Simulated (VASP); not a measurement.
# FeO in VASP: further runs, part 2 of 2

VASP 6.6.1. Earlier steps stand in the parts before.

### 3 Single point, PBE, collinear spin, ferromagnetic start

This run uses another cell than the first one.

INCAR

```
PREC = Accurate
ENCUT = 520
EDIFF = 1E-7
ISMEAR = 0
SIGMA = 0.05
LREAL = F
LASPH = T
NELM = 150
ALGO = Normal
ISIF = 2
LWAVE = F
LCHARG = F
ISPIN = 2
MAGMOM = 3.79 3.79 3.79 3.79 0.35 0.35 0.35 0.35
LORBIT = 11
LMAXMIX = 4
GGA = PE
NBANDS = 42
```

KPOINTS

```
Automatic mesh
0
Gamma
  1 1 11
```

POSCAR

```
FeO
1.0
   13.6000000000      0.0000000000      0.0000000000
    0.0000000000     11.5000000000      0.0000000000
    0.0000000000      0.0000000000      3.0467992886
Fe O
4 4
Direct
    0.5560073399      0.5936701060      0.0000000000
    0.4439926601      0.4063298940      0.5000000000
    0.6680220196      0.4063298940      0.5000000000
    0.3319779804      0.5936701060      0.0000000000
    0.6680220196      0.5936701060      0.5000000000
    0.3319779804      0.4063298940      0.0000000000
    0.5560073399      0.4063298940      0.0000000000
    0.4439926601      0.5936701060      0.5000000000
```

Potentials or basis: VASP PAW PBE potentials, release 64 (Fe, O).

Run with:

```
$ cat potpaw_PBE.64/Fe/POTCAR potpaw_PBE.64/O/POTCAR > POTCAR
$ mpirun -np 1 vasp_std > vasp.out
```

OUTCAR:

```text
PREC = Accurate
   ENCUT = 520
   EDIFF = 1E-7
   ISMEAR = 0
   LREAL = F
   LASPH = T
   NELM = 150
   ISIF = 2
   ISPIN = 2
   LORBIT = 11
   GGA = PE

 ion  position               nearest neighbor table
   1  0.556  0.594  0.000-   5 2.15   5 2.15   7 2.15   8 2.15   8 2.15   3 3.05   3 3.05   2 3.05
                             2 3.05   4 3.05
   2  0.444  0.406  0.500-   6 2.15   6 2.15   8 2.15   7 2.15   7 2.15   4 3.05   4 3.05   1 3.05
                             1 3.05   3 3.05
   3  0.668  0.406  0.500-   7 2.15   7 2.15   5 2.15   1 3.05   1 3.05   2 3.05
   4  0.332  0.594  0.000-   8 2.15   8 2.15   6 2.15   2 3.05   2 3.05   1 3.05
   5  0.668  0.594  0.500-   1 2.15   1 2.15   3 2.15
   6  0.332  0.406  0.000-   2 2.15   2 2.15   4 2.15
   7  0.556  0.406  0.000-   3 2.15   3 2.15   1 2.15   2 2.15   2 2.15
   8  0.444  0.594  0.500-   4 2.15   4 2.15   2 2.15   1 2.15   1 2.15

  LATTYP: Found a simple orthorhombic cell.
 ALAT       =     3.0467992886
 B/A-ratio  =     3.7744527652
 C/A-ratio  =     4.4637006615

  Lattice vectors:

 A1 = (   0.0000000000,   0.0000000000,  -3.0467992886)
 A2 = (   0.0000000000,  11.5000000000,   0.0000000000)
 A3 = (  13.6000000000,   0.0000000000,   0.0000000000)

Analysis of symmetry for initial positions (statically):
=====================================================================
 Subroutine PRICEL returns:
 Original cell was already a primitive cell.

 Routine SETGRP: Setting up the symmetry group for a
 simple orthorhombic supercell.

 Subroutine GETGRP returns: Found  4 space group operations
 (whereof  2 operations were pure point group operations)
 out of a pool of  8 trial point group operations.

The static configuration has the point symmetry C_1h.
 The point group associated with its full space group is C_2h.

Analysis of symmetry for dynamics (positions and initial velocities):
=====================================================================
 Subroutine PRICEL returns:
 Original cell was already a primitive cell.

 Routine SETGRP: Setting up the symmetry group for a
 simple orthorhombic supercell.

 Subroutine GETGRP returns: Found  4 space group operations
 (whereof  2 operations were pure point group operations)
 out of a pool of  8 trial point group operations.

The dynamic configuration has the point symmetry C_1h.
 The point group associated with its full space group is C_2h.

Analysis of structural, dynamic, and magnetic symmetry:
=====================================================================
 Subroutine PRICEL returns:
 Original cell was already a primitive cell.

 Routine SETGRP: Setting up the symmetry group for a
 simple orthorhombic supercell.

 Subroutine GETGRP returns: Found  4 space group operations
 (whereof  2 operations were pure point group operations)
 out of a pool of  8 trial point group operations.

The overall configuration has the point symmetry C_1h.
 The point group associated with its full space group is C_2h.

 Subroutine INISYM returns: Found  4 space group operations
 (whereof  2 operations are pure point group operations),
 and found     1 'primitive' translations

----------------------------------------------------------------------------------------

                                     Primitive cell

  volume of cell :     476.5194

[... 95 lines left out ...]
   EFERMI =   0.00;   METHOD = LEGACY
   ISMEAR =     0;   SIGMA  =   0.05  broadening in eV -4-tet -1-fermi 0-gaus
   EFERMI_NEDOS =   21; number of points for ismear=-14 and -15
   IALGO  =     38    algorithm
   IMIX   =      4    mixing-type and parameters
     AMIX     =   0.40;   BMIX     =  1.00
     AMIX_MAG =   1.60;   BMIX_MAG =  1.00
  volume/ion in A,a.u.               =      59.56       401.96
  Fermi-wavevector in a.u.,A,eV,Ry     =   0.801882  1.515338  8.748754  0.643015
  Thomas-Fermi vector in A             =   1.909454
   LORBIT       =     11    0 simple, 1 ext, 2 COOP (PROOUT), +10 PAW based schemes
   GGA     = PE    functional components
   LHFCALC =     F    Hartree Fock is set to
   AEXX    =    0.0000 exact exchange contribution
   IVDW    =     0    specifies the selected vdW correction
   LEPSILON=     F    determine dielectric tensor
   LRPA    =     F    only Hartree local field effects (RPA)
 spin polarized calculation
 Gauss-broadening in eV      SIGMA  =   0.05
  energy-cutoff  :      520.00
  volume of cell :      476.52
 maximum number of plane-waves:     12865
 NGX is ok and might be reduce to   108

 number of electron      56.0000003 magnetization      16.6474298

 Free energy of the ion-electron system (eV)
  ---------------------------------------------------
  ext. energy  EPLUGINS =         0.00000000
  ---------------------------------------------------
  free energy    TOTEN  =       -53.96959509 eV

  energy without entropy =      -53.96267879  energy(sigma->0) =      -53.96613694

 E-fermi :  -2.7929     XC(G=0):  -3.4017

 val. band max:       -2.7983241828   @ k =   0.0000   0.0000   0.0000
 cond. band min:      -2.7768799085   @ k =   0.0000   0.0000   0.0000
 fundamental gap:      0.0214442743
 Fermi energy:        -2.7928957631

 spin component 1

 k-point     1 :       0.0000    0.0000    0.0000
  band No.  band energies     occupation
      1     -22.1848      1.00000
      2     -21.8213      1.00000
      3     -20.1087      1.00000
      4     -20.0470      1.00000
      5      -9.4752      1.00000
      6      -9.2710      1.00000
[... 247 lines left out ...]
     39       1.5370      0.00000
     40       1.5614      0.00000
 Fermi energy:        -2.7928957631

 spin component 2

 k-point     1 :       0.0000    0.0000    0.0000
  band No.  band energies     occupation
      1     -21.6270      1.00000
      2     -21.2482      1.00000
      3     -19.3409      1.00000
      4     -19.2787      1.00000
      5      -8.6668      1.00000
      6      -8.3988      1.00000
[... 247 lines left out ...]
     39       2.4169      0.00000
     40       2.4529      0.00000
 [bands above 40 left out]

------------------------ aborting loop because EDIFF is reached ----------------------------------------

  FORCE on cell =-STRESS in cart. coord.  units (eV):
  Direction    XX          YY          ZZ          XY          YZ          ZX
  --------------------------------------------------------------------------------------
  -------------------------------------------------------------------------------------
  Total      -11.9550328     -9.7522922    -11.9021894      1.3374390      0.0000000      0.0000000
  in kB      -40.1958076    -32.7896433    -40.0181351      4.4968042      0.0000000      0.0000000
  external PRESSURE =     -37.6678620 kB  Pullay stress =       0.0000000 kB

 VOLUME and BASIS-vectors are now :
 -----------------------------------------------------------------------------
  energy-cutoff  :      520.00
  volume of cell :      476.52
      direct lattice vectors                 reciprocal lattice vectors
    13.600000000  0.000000000  0.000000000     0.073529412  0.000000000  0.000000000
     0.000000000 11.500000000  0.000000000     0.000000000  0.086956522  0.000000000
     0.000000000  0.000000000  3.046799289     0.000000000  0.000000000  0.328213284

 POSITION                                       TOTAL-FORCE (eV/Angst)
 -----------------------------------------------------------------------------------
      7.56170      6.82721      0.00000         1.596507     -0.879053      0.000000
      6.03830      4.67279      1.52340        -1.596507      0.879053      0.000000
      9.08510      4.67279      1.52340        -1.333344      2.437243      0.000000
      4.51490      6.82721      0.00000         1.333344     -2.437243      0.000000
      9.08510      6.82721      1.52340        -1.916929     -1.673719      0.000000
      4.51490      4.67279      0.00000         1.916929      1.673719      0.000000
      7.56170      4.67279      0.00000         0.405417     -0.524415      0.000000
      6.03830      6.82721      1.52340        -0.405417      0.524415      0.000000
 -----------------------------------------------------------------------------------
    total drift:                                0.000000      0.000000      0.000000

  FREE ENERGIE OF THE ION-ELECTRON SYSTEM (eV)
  ---------------------------------------------------
  free  energy   TOTEN  =       -53.9695950905 eV

  energy  without entropy=      -53.9626787867  energy(sigma->0) =      -53.96613694

 total charge

# of ion       s       p       d       tot
------------------------------------------
    1        0.298   0.327   5.958   6.583
    2        0.298   0.327   5.958   6.583
    3        0.295   0.233   6.024   6.553
    4        0.295   0.233   6.024   6.553
    5        1.579   3.261   0.000   4.840
    6        1.579   3.261   0.000   4.840
    7        1.564   3.370   0.000   4.933
    8        1.564   3.370   0.000   4.933
--------------------------------------------------
tot          7.472  14.382  23.964  45.818

 magnetization (x)

# of ion       s       p       d       tot
------------------------------------------
    1        0.038   0.024   3.619   3.681
    2        0.038   0.024   3.619   3.681
    3        0.048   0.029   3.415   3.492
    4        0.048   0.029   3.415   3.492
    5        0.012   0.402   0.000   0.414
    6        0.012   0.402   0.000   0.414
    7        0.027   0.280   0.000   0.307
    8        0.027   0.280   0.000   0.307
--------------------------------------------------
tot          0.248   1.472  14.069  15.789
```

Wall time 6.1 min (1 thread of Intel Xeon 6975P-C (Granite Rapids), shared host); peak memory 0.76 GiB.

Results:

```yaml
Free_energy: -53.9696 eV
Largest_force: 2.778 eV/Å
Net_moment: 16.65 μB per cell
Site_moments: Fe +3.68, +3.49 (each value once); O +0.41, +0.31 (each value once) μB
Valence_electrons_inside_the_program's_atomic_spheres: Fe 6.58, 6.55 (each value once); O 4.84, 4.93 (each value once)
```

Forces in eV/Å, atoms in the order of the input:
```
Fe   1.597 -0.879  0.000
Fe  -1.597  0.879  0.000
Fe  -1.333  2.437  0.000
Fe   1.333 -2.437  0.000
O   -1.917 -1.674  0.000
O    1.917  1.674  0.000
O    0.405 -0.524  0.000
O   -0.405  0.524  0.000
```

Levels at points of the mesh, in eV from the Fermi level:
Spin up:
```csv
k point,band 34,band 35,band 36,band 37,band 38,band 39
"(0.00, 0.00, 0.00)",-1.45,-0.39,-0.25,-0.11,-0.01,2.59
```
Spin down:
| k point | band 16 | band 17 | band 18 | band 19 | band 20 | band 21 | band 22 | band 23 | band 24 | band 25 |
| --- | --- | --- | --- | --- | --- | --- | --- | --- | --- | --- |
| (0.00, 0.00, 0.00) | -1.62 | -0.69 | -0.49 | 0.02 | 0.05 | 0.05 | 0.11 | 0.21 | 0.24 | 0.32 |

Caveat: semilocal functionals often make such compounds metallic where correlation or magnetic order opens a gap, which also shifts bond lengths; the run started ferromagnetic, and an antiferromagnetic order may lie lower in energy. With open d or f shells a metallic result of PBE can be an artefact of self-interaction; +U or a hybrid may open a gap.
